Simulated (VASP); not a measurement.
Wanted: the native input for a VASP 6.6.1 run.

```
Task                   : single point
Functional             : PBE
Dispersion             : D3(BJ)
Potentials or basis    : VASP PAW PBE potentials, release 64 (In_d, Sb)
Cutoff                 : 400 eV
k mesh                 : 6 × 6 × 1
Occupations            : gaussian, width 0.05 eV
Spin                   : no spin polarisation
Dipole correction      : yes
Further INCAR settings : ALGO = Normal; EDIFF = 1e-06; NBANDS = 26; NELMDL = -8
```

The structure of InSb lies in POSCAR:

```
InSb
1.0
    4.6453219063      0.0000000000      0.0000000000
   -2.3226609532      4.0229667796      0.0000000000
    0.0000000000      0.0000000000     19.0491162848
In Sb
2 2
Direct
    0.3333333333      0.6666666667      0.2768925374
    0.6666666667      0.3333333333      0.5432859000
    0.6666666667      0.3333333333      0.2362314310
    1.0000000000      0.0000000000      0.5026247937
```

This cell differs from its parent crystal: layers slid over each other.

These files were run (other wordings do the same):

INCAR

```
SYSTEM = InSb
  PREC = Accurate
  ENCUT = 400
  EDIFF = 1E-6
  ISMEAR = 0
  SIGMA = 0.05
  LREAL = .False.
  LASPH = .True.
  NELM = 120
  ALGO = Normal
  ISIF = 2
  LWAVE = .False.
  LCHARG = .True.
  LDIPOL = .True.
  IDIPOL = 3
  DIPOL = 0.5 0.5 0.390
  GGA = PE
  IVDW = 12
  LELF = .True.
  LVHAR = .True.
  LVACPOTAV = .True.
  NBANDS = 26
  GGA_COMPAT = .False.
  NELMDL = -8
```

KPOINTS

```
Automatic mesh
0
Gamma
  6 6 1
  0 0 0
```

Potentials or basis: VASP PAW PBE potentials, release 64 (In_d, Sb).

The run is started by

```console
$ cat potpaw_PBE.64/In_d/POTCAR potpaw_PBE.64/Sb/POTCAR > POTCAR
$ mpirun -np 1 vasp_std > vasp.out
```

It gave:

```json
{
  "Largest force": "0.118 eV/Å",
  "Band gap on the k mesh": "0.19 eV",
  "Dispersion energy per atom": "-0.181 eV"
}
```

Caveat: the cell differs from its parent crystal (layers slid over each other); spin-orbit coupling is left out, which moves the levels of the heavy elements.

Wall time 3.3 min on 1 thread of Intel Xeon 8259CL, with other jobs on the host, peak memory 0.34 GiB.
